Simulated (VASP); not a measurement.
A run of VASP 6.6.1 is set up as follows.

POSCAR

```
Mn
1.0
    2.2290535044      0.0000000000      0.0000000000
    0.0000000000      2.2290535044      0.0000000000
    0.0000000000      0.0000000000      2.2290535044
Mn
1
Direct
    0.0000000000      0.0000000000      0.0000000000
```

Contents of INCAR.step1:

```
SYSTEM = Mn
ALGO = Normal
EDIFF = 1E-4
ENCUT = 520
GGA = PE
ISMEAR = -1
LASPH = .TRUE.
LCHARG = .FALSE.
LREAL = .FALSE.
LWAVE = .TRUE.
NBANDS = 12
NELM = 100
PREC = Accurate
SIGMA = 0.1
```

File INCAR.step2:

```
SYSTEM = Mn
ALGO = Normal
EDIFF = 1E-6
ENCUT = 520
ISIF = 2
ISMEAR = -1
ISTART = 1
LASPH = .TRUE.
LCHARG = .TRUE.
LELF = .TRUE.
LMIXTAU = .TRUE.
LREAL = .FALSE.
LVHAR = .TRUE.
LWAVE = .FALSE.
METAGGA = R2SCAN
NBANDS = 12
NELM = 100
PREC = Accurate
SIGMA = 0.1
```

The input KPOINTS:

```
k-points
0
G
  16 16 16
  0 0 0
```

Potentials or basis: VASP PAW PBE potentials, release 64 (Mn_pv).

Command:

```sh
$ cat potpaw_PBE.64/Mn_pv/POTCAR > POTCAR
$ cp INCAR.step1 INCAR
$ mpirun -np 1 vasp_std > vasp.out
$ cp INCAR.step2 INCAR
$ mpirun -np 1 vasp_std > vasp.out
```

Question: What does it give for the pressure?

Answer: 11.4 GPa.

Caveat: the PAW data sets were made with another functional, which shifts forces and pressure a little; the run has no spin polarisation. Spin polarisation is off, so any magnetic state and its effect on volume and gap are missing.

The r2SCAN single point behind this took 56 s of wall time on one MPI rank of Intel Xeon Platinum 8259CL (Skylake/Cascade Lake). The host was shared, so the time is rough.
